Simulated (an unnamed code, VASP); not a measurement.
**InF: VASP beside the unnamed code**

```xyz
4
Lattice="3.4048 0.0000 0.0000 -1.7024 2.9487 0.0000 0.0000 0.0000 5.5498" Properties=species:S:1:pos:R:3 pbc="T T T"
In    0.0000    1.9658    0.0000
In    1.7024    0.9829    2.7749
F     0.0000    1.9658    2.0867
F     1.7024    0.9829    4.8617
```

Alike in both runs: task relaxation of cell and atoms; functional PBE; k mesh 14 × 14 × 8; occupations fermi-dirac, width 0.05 eV; no spin polarisation.

|  | VASP | unnamed code |
| --- | --- | --- |
| version | VASP 6.6.1 | unnamed code |
| potentials or method | VASP PAW PBE potentials, release 64 (In_d, F) | PAW with the unnamed code's default frozen-core files, scalar-relativistic |
| plane-wave cutoff (eV) | 600 | 420 |
| valence electrons in the cell | 40 | 40 |

```tsv
	VASP	unnamed code	unnamed code less VASP
relaxed volume (Å³/atom)	24.45	25.61	+1.157
relaxed length of the cell vector where the two differ most in proportion (Å)	6.835	8.905	+2.0704
```

One of these differences is far larger than is usual between the two programs; its cause wasn't traced.

Noted on VASP's run: the volume moved by over 15 %.

How long it took:

- unnamed code: 6.4 min of wall time on 1 thread (processor not recorded), started by `dft run input.yaml --threads 1 --pin off --max-ram 3072MiB --backend cpu --events-out ev --progress --plain --runs-dir out`.

Each run was timed once on a shared host, so it is rough. The unnamed code's time covers its whole relaxation, of 39 steps. The unnamed code was a development build. These times show the scale of the cost.
